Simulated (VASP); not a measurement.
# AlAs (F-43m) in VASP: single point with PBE

Aim: the single point of AlAs with PBE.

Everything below comes from runs of VASP 6.6.1. Logs are shortened: lines on timing, memory, paths and dates and some standing lists are left out, and cuts for length are marked.

## 1. The cell of the first run

It takes space group F-43m (No. 216, cubic). The conventional cell has a = 5.728 Å, b = 5.728 Å, c = 5.728 Å, α = 90.00°, β = 90.00°, γ = 90.00°. Al (site symmetry -43m) has 4 As at 2.48 Å within 3.3 Å. As (site symmetry -43m) has 4 Al at 2.48 Å within 3.3 Å.

## 2. Single point, PBE, non-collinear spin, zero start, spin-orbit coupling

The input, INCAR:

```
SYSTEM = AlAs
ALGO = Normal
EDIFF = 1E-6
ENCUT = 500
GGA = PE
GGA_COMPAT = .FALSE.
ISIF = 2
ISMEAR = 0
ISYM = -1
LASPH = .TRUE.
LCHARG = .FALSE.
LORBIT = 11
LORBMOM = .TRUE.
LREAL = .FALSE.
LSORBIT = .TRUE.
LWAVE = .FALSE.
MAGMOM = 0 0 0 0 0 0
NBANDS = 20
NELM = 200
PREC = Accurate
SIGMA = 0.02
```

The input, KPOINTS:

```
Automatic mesh
0
Gamma
  8 8 8
  0.5 0.5 0.5
```

The input, POSCAR:

```
AlAs
1.0
    0.0000000000      2.8639561591      2.8639561591
    2.8639561591      0.0000000000      2.8639561591
    2.8639561591      2.8639561591      0.0000000000
Al As
1 1
Direct
    0.0000000000      0.0000000000      0.0000000000
    0.7500000000      0.7500000000      0.7500000000
```

Potentials or basis: VASP PAW PBE potentials, release 64 (Al, As).

Run with:

```sh
$ cat potpaw_PBE.64/Al/POTCAR potpaw_PBE.64/As/POTCAR > POTCAR
$ mpirun -np 1 vasp_ncl > vasp.out
```

OUTCAR:

```text
SYSTEM = AlAs
   EDIFF = 1E-6
   ENCUT = 500
   GGA = PE
   ISIF = 2
   ISMEAR = 0
   ISYM = -1
   LASPH = .TRUE.
   LORBIT = 11
   LREAL = .FALSE.
   LSORBIT = .TRUE.
   NELM = 200
   PREC = Accurate

 ion  position               nearest neighbor table
   1  0.000  0.000  0.000-   2 2.48   2 2.48   2 2.48   2 2.48
   2  0.750  0.750  0.750-   1 2.48   1 2.48   1 2.48   1 2.48

IMPORTANT INFORMATION: All symmetrisations will be switched off!
NOSYMM: (Re-)initialisation of all symmetry stuff for point group C_1.

----------------------------------------------------------------------------------------

                                     Primitive cell

  volume of cell :      46.9817

  direct lattice vectors                    reciprocal lattice vectors
     0.000000000  2.863956159  2.863956159    -0.174583678  0.174583678  0.174583678
     2.863956159  0.000000000  2.863956159     0.174583678 -0.174583678  0.174583678
     2.863956159  2.863956159  0.000000000     0.174583678  0.174583678 -0.174583678

  length of vectors
     4.050245642  4.050245642  4.050245642     0.302387801  0.302387801  0.302387801

  position of ions in fractional coordinates (direct lattice)
     0.000000000  0.000000000  0.000000000
     0.750000000  0.750000000  0.750000000

  ion indices of the primitive-cell ions
   primitive index   ion index
                 1           1
                 2           2

----------------------------------------------------------------------------------------

 KPOINTS: Automatic mesh

Automatic generation of k-mesh.
 Grid dimensions read from file:
 generate k-points for:    8    8    8

 Generating k-lattice:

  Cartesian coordinates                     Fractional coordinates (reciprocal lattice)
    -0.021822960  0.021822960  0.021822960     0.125000000  0.000000000  0.000000000
     0.021822960 -0.021822960  0.021822960     0.000000000  0.125000000  0.000000000
     0.021822960  0.021822960 -0.021822960     0.000000000  0.000000000  0.125000000

  Length of vectors
     0.037798475  0.037798475  0.037798475

  Shift w.r.t. Gamma in fractional coordinates (k-lattice)
     0.500000000  0.500000000  0.500000000

 Subroutine IBZKPT returns following result:
 ===========================================

 Found    512 irreducible k-points:

 Following reciprocal coordinates:
            Coordinates               Weight
  0.062500  0.062500  0.062500      1.000000
  0.187500  0.062500  0.062500      1.000000
  0.312500  0.062500  0.062500      1.000000
  0.437500  0.062500  0.062500      1.000000
 -0.437500  0.062500  0.062500      1.000000
 -0.312500  0.062500  0.062500      1.000000
[... 16 lines left out ...]
 -0.187500  0.312500  0.062500      1.000000
 -0.062500  0.312500  0.062500      1.000000
 [... further k-points ...]
   k-points           NKPTS =    512   k-points in BZ     NKDIM =    512   number of bands    NBANDS=     20
   number of dos      NEDOS =    301   number of ions     NIONS =      2
   total plane-waves  NPLWV =  27000
   dimension x,y,z NGX =    30 NGY =   30 NGZ =   30
   dimension x,y,z NGXF=    60 NGYF=   60 NGZF=   60
   ions per type =               1   1
   NGX,Y,Z   is equivalent  to a cutoff of  12.31, 12.31, 12.31 a.u.
   NGXF,Y,Z  is equivalent  to a cutoff of  24.63, 24.63, 24.63 a.u.
 SYSTEM =  AlAs
   PREC   = accura    normal or accurate (medium, high low for compatibility)
   ISTART =      0    job   : 0-new  1-cont  2-samecut
   ICHARG =      2    charge: 1-file 2-atom 10-const
   ISPIN  =      1    spin polarized calculation?
   LNONCOLLINEAR =      T non collinear calculations
   LSORBIT =      T    spin-orbit coupling
   LASPH  =      T    aspherical Exc in radial PAW
   ENCUT  =  500.0 eV  36.75 Ry    6.06 a.u.   7.38  7.38  7.38*2*pi/ulx,y,z
   NELM   =    200;   NELMIN=  2; NELMDL= -5     # of ELM steps
   EDIFF  = 0.1E-05   stopping-criterion for ELM
   LREAL  =      F    real-space projection
   EDIFFG = 0.1E-04   stopping-criterion for IOM
   NSW    =      0    number of steps for IOM
   IBRION =     -1    ionic relax: 0-MD 1-quasi-New 2-CG
[... 38 lines left out ...]

 Free energy of the ion-electron system (eV)
  ---------------------------------------------------
  ext. energy  EPLUGINS =         0.00000000
  ---------------------------------------------------
  free energy    TOTEN  =        -9.40109350 eV

  energy without entropy =       -9.40109350  energy(sigma->0) =       -9.40109350

 E-fermi :   3.7558     XC(G=0):  -8.9053

 val. band max:        3.6441743756   @ k =   0.0625   0.0625   0.0625
 cond. band min:       5.2301097623   @ k =   0.4375   0.4375  -0.0625
 fundamental gap:      1.5859353867
 Fermi energy:         3.7557782232

 k-point     1 :       0.0625    0.0625    0.0625
  band No.  band energies     occupation
      1      -8.0406      1.00000
      2      -8.0406      1.00000
      3       3.0545      1.00000
      4       3.0545      1.00000
      5       3.4880      1.00000
      6       3.4880      1.00000
[... 541 lines left out ...]
     19      13.1733      0.00000
     20      13.1874      0.00000

 [... further k-points ...]

------------------------ aborting loop because EDIFF is reached ----------------------------------------

  FORCE on cell =-STRESS in cart. coord.  units (eV):
  Direction    XX          YY          ZZ          XY          YZ          ZX
  --------------------------------------------------------------------------------------
  -------------------------------------------------------------------------------------
  Total        0.0587059      0.0587064      0.0587057     -0.0029640     -0.0029643     -0.0029638
  in kB        2.0019978      2.0020140      2.0019894     -0.1010784     -0.1010889     -0.1010732
  external PRESSURE =       2.0020004 kB  Pullay stress =       0.0000000 kB

 VOLUME and BASIS-vectors are now :
 -----------------------------------------------------------------------------
  energy-cutoff  :      500.00
  volume of cell :       46.98
      direct lattice vectors                 reciprocal lattice vectors
     0.000000000  2.863956159  2.863956159    -0.174583678  0.174583678  0.174583678
     2.863956159  0.000000000  2.863956159     0.174583678 -0.174583678  0.174583678
     2.863956159  2.863956159  0.000000000     0.174583678  0.174583678 -0.174583678

 POSITION                                       TOTAL-FORCE (eV/Angst)
 -----------------------------------------------------------------------------------
      0.00000      0.00000      0.00000         0.000756      0.000756      0.000756
      4.29593      4.29593      4.29593        -0.000756     -0.000756     -0.000756
 -----------------------------------------------------------------------------------
    total drift:                                0.000001      0.000001      0.000001

  FREE ENERGIE OF THE ION-ELECTRON SYSTEM (eV)
  ---------------------------------------------------
  free  energy   TOTEN  =        -9.4010935041 eV

  energy  without entropy=       -9.4010935041  energy(sigma->0) =       -9.40109350

 orbital moment (x)

 # of ion     p       d       tot
 ----------------------------------------
  1        -0.000   0.000  -0.000
  2        -0.000  -0.000  -0.000
 ----------------------------------------
           -0.000  -0.000  -0.000

 orbital moment (y)

 # of ion     p       d       tot
 ----------------------------------------
  1         0.000   0.000   0.000
  2         0.000   0.000   0.000
 ----------------------------------------
            0.000   0.000   0.000

 orbital moment (z)

 # of ion     p       d       tot
 ----------------------------------------
  1        -0.000   0.000  -0.000
  2         0.000  -0.000   0.000
 ----------------------------------------
           -0.000  -0.000  -0.000

 Spin-Orbit-Coupling matrix elements

 Ion:    1  E_soc:     -0.0001867
 l=   1
     0.0000000    -0.0000311    -0.0000311
    -0.0000311     0.0000000    -0.0000311
    -0.0000311    -0.0000311     0.0000000
 l=   2
     0.0000000     0.0000000     0.0000000     0.0000000     0.0000000
     0.0000000     0.0000000     0.0000000     0.0000000     0.0000000
     0.0000000     0.0000000     0.0000000     0.0000000     0.0000000
     0.0000000     0.0000000     0.0000000     0.0000000     0.0000000
     0.0000000     0.0000000     0.0000000     0.0000000     0.0000000
 l=   3
     0.0000000     0.0000000     0.0000000     0.0000000     0.0000000     0.0000000     0.0000000
     0.0000000     0.0000000     0.0000000     0.0000000     0.0000000     0.0000000     0.0000000
     0.0000000     0.0000000     0.0000000     0.0000000     0.0000000     0.0000000     0.0000000
     0.0000000     0.0000000     0.0000000     0.0000000     0.0000000     0.0000000     0.0000000
     0.0000000     0.0000000     0.0000000     0.0000000     0.0000000     0.0000000     0.0000000
     0.0000000     0.0000000     0.0000000     0.0000000     0.0000000     0.0000000     0.0000000
     0.0000000     0.0000000     0.0000000     0.0000000     0.0000000     0.0000000     0.0000000

 Ion:    2  E_soc:     -0.0228268
 l=   1
     0.0000000    -0.0037965    -0.0037965
    -0.0037965     0.0000000    -0.0037965
    -0.0037965    -0.0037965     0.0000000
 l=   2
     0.0000000    -0.0000039     0.0000000    -0.0000039    -0.0000041
    -0.0000039     0.0000000    -0.0000030    -0.0000039    -0.0000010
     0.0000000    -0.0000030     0.0000000    -0.0000030     0.0000000
    -0.0000039    -0.0000039    -0.0000030     0.0000000    -0.0000010
    -0.0000041    -0.0000010     0.0000000    -0.0000010     0.0000000
 l=   3
     0.0000000     0.0000000     0.0000000     0.0000000     0.0000000     0.0000000     0.0000000
     0.0000000     0.0000000     0.0000000     0.0000000     0.0000000     0.0000000     0.0000000
     0.0000000     0.0000000     0.0000000     0.0000000     0.0000000     0.0000000     0.0000000
     0.0000000     0.0000000     0.0000000     0.0000000     0.0000000     0.0000000     0.0000000
     0.0000000     0.0000000     0.0000000     0.0000000     0.0000000     0.0000000     0.0000000
     0.0000000     0.0000000     0.0000000     0.0000000     0.0000000     0.0000000     0.0000000
     0.0000000     0.0000000     0.0000000     0.0000000     0.0000000     0.0000000     0.0000000

 total charge

# of ion       s       p       d       tot
------------------------------------------
    1        0.404   0.356   0.000   0.760
    2        1.194   1.658   0.023   2.876
--------------------------------------------------
tot          1.598   2.014   0.023   3.636

 magnetization (x)

# of ion       s       p       d       tot
------------------------------------------
    1        0.000   0.000   0.000   0.000
    2        0.000  -0.000   0.000   0.000
--------------------------------------------------
tot          0.000   0.000   0.000   0.000

 magnetization (y)

# of ion       s       p       d       tot
------------------------------------------
    1       -0.000  -0.000   0.000  -0.000
    2       -0.000   0.000  -0.000  -0.000
--------------------------------------------------
tot         -0.000  -0.000  -0.000  -0.000

 magnetization (z)

# of ion       s       p       d       tot
------------------------------------------
    1        0.000   0.000   0.000   0.000
    2       -0.000  -0.000  -0.000  -0.000
--------------------------------------------------
tot          0.000  -0.000  -0.000  -0.000
```

Run time: 17 min. Hardware: 1 thread of Intel Xeon Platinum 8375C at 2.90GHz (Ice Lake), shared host; peak memory 0.76 GiB.

What came out:

```
Free energy                                           : -9.4011 eV
Pressure                                              : 0.2 GPa
Net moment                                            : 0.00 μB per cell
Valence electrons inside the program's atomic spheres : Al 0.76; As 2.88
```

Moments on the atoms (μB; x, y, z):
```
Al  0.00 0.00 0.00
As  0.00 0.00 0.00
```
